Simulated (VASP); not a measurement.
**GaSb: single point with LDA**

GaSb:

```
Ga Sb
1.0
     0.00000    3.05900    3.05900
     3.05900    0.00000    3.05900
     3.05900    3.05900    0.00000
Ga Sb
1 1
Direct
  0.00000 0.00000 0.04500
  0.25000 0.25000 0.25000
```

| Quantity | Value |
| --- | --- |
| Program | VASP 6.6.1 |
| Task | single point |
| Functional | LDA |
| Potentials or basis | VASP PAW LDA potentials, release 64 (Ga_d, Sb) |
| Cutoff | 500 eV |
| k mesh | 4 × 4 × 4 |
| Occupations | fermi-dirac, width 0.1 eV |
| Spin | no spin polarisation |
| Dipole correction | no |
| Further INCAR settings | ALGO = Normal; EDIFF = 1e-06; NBANDS = 16 |

The pressure is 0.0 GPa. The largest force is 1.506 eV/Å and the band gap on the k mesh is zero (band 9 reaches 4.75 eV, above the bottom of band 10 at 4.65 eV).

Forces on the atoms (eV/Å):
```
Ga  -1.024 -1.024 -0.414
Sb   1.024  1.024  0.414
```

Stress tensor (GPa, compression positive):
```
-0.14  0.84  2.80
 0.84 -0.14  2.80
 2.80  2.80  0.31
```

Levels at points of the mesh, in eV from the Fermi level:
| k point | band 7 | band 8 | band 9 | band 10 | band 11 | band 12 |
| --- | --- | --- | --- | --- | --- | --- |
| (0.00, 0.00, 0.00) | -0.62 | -0.15 | 0.01 | 0.49 | 2.36 | 2.64 |
| (0.50, 0.00, 0.00) | -6.44 | -1.59 | -0.72 | 0.25 | 3.04 | 4.30 |
| (0.00, 0.00, 0.50) | -5.89 | -1.50 | -0.96 | -0.08 | 3.13 | 3.90 |
| (0.50, 0.50, 0.50) | -7.01 | -1.37 | -0.91 | 0.61 | 3.48 | 4.18 |
| (0.50, 0.50, 0.00) | -6.95 | -2.62 | -2.50 | 0.75 | 1.07 | 8.52 |
| (0.00, 0.50, 0.50) | -6.85 | -2.74 | -2.46 | 0.57 | 1.27 | 8.34 |

It took 30 s on 1 thread of Intel Xeon 8259CL (shared host), peak memory 0.17 GiB.

Caveat: the k points lie up to 0.44 Å⁻¹ apart; spin-orbit coupling is left out, which moves the levels of the heavy elements; forces of over 1 eV/Å act on the atoms, so gaps and moduli don't describe the material at rest.
